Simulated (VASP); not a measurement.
A run of VASP 6.6.1 is set up as follows.

INCAR

```
SYSTEM = P
  PREC = Accurate
  ENCUT = 400
  EDIFF = 1E-6
  ISMEAR = 0
  SIGMA = 0.04
  LREAL = .False.
  LASPH = .True.
  NELM = 120
  ALGO = Normal
  ISIF = 2
  LWAVE = .False.
  LCHARG = .True.
  LDIPOL = .True.
  IDIPOL = 3
  DIPOL = 0.5 0.5 0.638
  GGA = PS
  IVDW = 13
  LELF = .True.
  LVHAR = .True.
  LVACPOTAV = .True.
  NBANDS = 18
  GGA_COMPAT = .False.
  NELMDL = -8
```

KPOINTS

```
Automatic mesh
0
Gamma
  12 9 1
  0 0 0
```

File POSCAR:

```
P
1.0
    1.8832645155      2.6633382194      0.0000000000
   -3.7665290534      2.6633382352      0.0000000000
    0.0000000000      0.0000000000     23.6130587178
P
4
Direct
    0.5000000000      0.5865200030      0.5936019002
    0.0000000000      0.9134799970      0.5936019002
    0.0000000000      0.0898786062      0.6831284475
    0.5000000000      0.4101213938      0.6831284475
```

Potentials or basis: VASP PAW PBE potentials, release 64 (P).

Run with:

```console
$ cat potpaw_PBE.64/P/POTCAR > POTCAR
$ mpirun -np 1 vasp_std > vasp.out
```

Q: Estimate the largest force.

A: 0.271 eV/Å.

Q: What does it give for the band gap on the k mesh?

A: 0.77 eV.

Q: What does it give for the dispersion energy per atom?

A: -0.132 eV.

Forces on the atoms (eV/Å):
```
P   -0.158  0.112  0.189
P    0.158 -0.112  0.189
P    0.153 -0.108 -0.189
P   -0.153  0.108 -0.189
```

Caveat: the PAW data sets were made with another functional, which shifts forces and pressure a little.

Cost: the PBEsol+D4 single point behind this (4 atoms in its input) took 4.1 min on one MPI rank of Intel Xeon (Emerald Rapids). The host was shared with other jobs, which can slow a run.
